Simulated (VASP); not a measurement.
A run of VASP 6.6.1 is set up as follows.

The input INCAR:

```
ALGO = Normal
EDIFF = 1E-6
ENCUT = 420
GGA = PE
GGA_COMPAT = F
ISIF = 2
ISMEAR = 0
LASPH = T
LCHARG = F
LREAL = Auto
LWAVE = F
NBANDS = 84
NELECT = 122.0
NELM = 120
PREC = Accurate
SIGMA = 0.01
```

File KPOINTS:

```
Automatic mesh
0
Gamma
  1 1 1
  0.25 0.25 0.25
```

The input POSCAR:

```
B16As15H
1.0
   -4.8093417967      4.8093417967     -4.8093417967
    4.8093417967      4.8093417967      4.8093417967
    4.8093417967     -4.8093417967     -4.8093417967
B As H
16 15 1
Direct
    0.0033028317      0.0026160610      0.7502671434
   -0.0015965501      0.2506454191      0.5007846328
    0.0008208560      0.5001420952      0.2468174050
    0.0468641305      0.7973993189      0.0458059035
    0.2548534638      0.0036346797      0.5032482611
    0.2532946003      0.2560061564      0.2521878098
    0.2478903603      0.5001444754     -0.0002239450
    0.2494839386      0.7540638015      0.7502788073
    0.5042866381      0.0036034771      0.2537296724
    0.5018807028      0.2506604690     -0.0026927369
    0.4557785655      0.5019109786      0.7502828883
    0.4994159667      0.7506942860      0.4982943705
    0.7513860808      0.0026709875      0.0022532474
    0.7514224005      0.2505932721      0.7502585248
    0.7513575162      0.5018813712      0.4547495225
    0.7513738368      0.7540970170      0.2483493089
   -0.0007328774      0.0039071899     -0.0018235484
    0.0001969826      0.2520982143      0.7502761565
    0.0045327801      0.5018080745      0.5012903203
    0.0004036411      0.7508495249      0.2524854273
    0.2515357805      0.0028249022      0.7502792091
    0.2491746061      0.2486540474      0.4970983736
    0.2511799820      0.5026620395      0.2501243989
    0.2535261667      0.7508126994     -0.0007227345
    0.5025795207      0.0033511379      0.5014750141
    0.4982047820      0.2486435413      0.2480757255
    0.5023417713      0.5018265894      0.0034557918
    0.5035291747      0.7560162098      0.7502693757
    0.7513374584      0.0028180773      0.2504340277
    0.7513746781      0.2521551245     -0.0009377048
    0.7513688889      0.7560062478      0.5023527481
    0.7515812650      0.4008627787      0.7502060393
```

Potentials or basis: VASP PAW PBE potentials, release 64 (B, As, H).

The run is started by

```sh
$ cat potpaw_PBE.64/B/POTCAR potpaw_PBE.64/As/POTCAR potpaw_PBE.64/H/POTCAR > POTCAR
$ mpirun -np 1 vasp_std > vasp.out
```

**Question.** What does it give for the largest force?

**Answer.** 0.033 eV/Å.

Forces on the atoms (eV/Å):
```
B   -0.001 -0.011 -0.002
B    0.002  0.007  0.000
B    0.007  0.003  0.000
B   -0.011 -0.006  0.001
B    0.001  0.003  0.006
B   -0.003 -0.004 -0.010
B    0.000  0.007  0.001
B   -0.001 -0.008 -0.002
B    0.002  0.002  0.005
B    0.007  0.003  0.001
B   -0.012  0.002 -0.012
B    0.001  0.000 -0.014
B   -0.013  0.001  0.001
B    0.002  0.000  0.001
B    0.001 -0.008 -0.011
B   -0.010 -0.004 -0.005
As   0.006  0.000  0.023
As   0.012  0.010  0.011
As  -0.008  0.012 -0.016
As   0.015 -0.026 -0.006
As  -0.003 -0.003 -0.001
As  -0.020 -0.005  0.008
As  -0.001  0.003 -0.003
As  -0.016  0.009 -0.007
As   0.001  0.006  0.003
As  -0.009 -0.025  0.019
As   0.006 -0.007 -0.017
As   0.006  0.020  0.005
As  -0.004  0.003  0.001
As   0.004  0.007  0.002
As   0.023 -0.002  0.004
H    0.014  0.011  0.012
```

Caveat: the k points lie up to 0.92 Å⁻¹ apart, too coarse for converged energies, forces and pressures; the cell carries a net charge on a neutralising background, which shifts energy and pressure.

Timing: the PBE single point behind this (32 atoms in its input) needed 66 s on one MPI rank of Intel Xeon 8481C. The host was shared with other jobs.
